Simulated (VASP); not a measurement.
A run of VASP 6.6.1 is set up as follows.

Contents of INCAR:

```
PREC     = Accurate       # precision mode
ENCUT    = 600            # plane-wave cutoff, eV
EDIFF    = 1E-6           # SCF threshold, eV
ISMEAR   = 0              # smearing method
SIGMA    = 0.1            # smearing width, eV
LREAL    = False          # projectors in reciprocal space
LASPH    = True           # aspherical terms in the spheres
NELM     = 60             # most SCF steps
ALGO     = Normal         # electronic algorithm
ISIF     = 3              # what is computed and relaxed
LWAVE    = False          # write WAVECAR
LCHARG   = False          # write CHGCAR
GGA      = PE             # functional
IBRION   = 2              # ionic algorithm
NSW      = 100            # ionic steps
EDIFFG   = -0.01          # ionic threshold
```

Contents of KPOINTS:

```
regular mesh
0
Gamma
  8 8 8
```

File POSCAR:

```
Y4P
1.0
    5.5222544479      0.0000000000      0.0000000000
    0.0000000000      5.5222544479      0.0000000000
    0.0000000000      0.0000000000      5.5222544479
Y P
4 1
Direct
    0.2717235865      0.2717235865      0.2717235865
    0.7282764135      0.7282764135      0.2717235865
    0.7282764135      0.2717235865      0.7282764135
    0.2717235865      0.7282764135      0.7282764135
    0.0000000000      0.0000000000      0.0000000000
```

Potentials or basis: VASP PAW PBE potentials, release 64 (Y_sv, P).

Launch:

```bash
$ cat potpaw_PBE.64/Y_sv/POTCAR potpaw_PBE.64/P/POTCAR > POTCAR
$ mpirun -np 1 vasp_std > vasp.out
```

(1) Estimate the space group after relaxing (to 0.1 Å).

(2) Predict the band gap on the k mesh.

(3) What does it give for the relaxed cell?

Results:

(1) P-43m (No. 215).

(2) zero (an odd number of electrons rules out a gap without spin polarisation).

(3) a = 5.535 Å, b = 5.535 Å, c = 5.535 Å, α = 90.00°, β = 90.00°, γ = 90.00°.

Caveat: the cell differs from its parent crystal (atoms taken out).

The PBE cell relaxation behind this (5 atoms in its input) took 9.6 min of wall time on one MPI rank of Intel Xeon 8481C. The host was shared, so the time is rough.
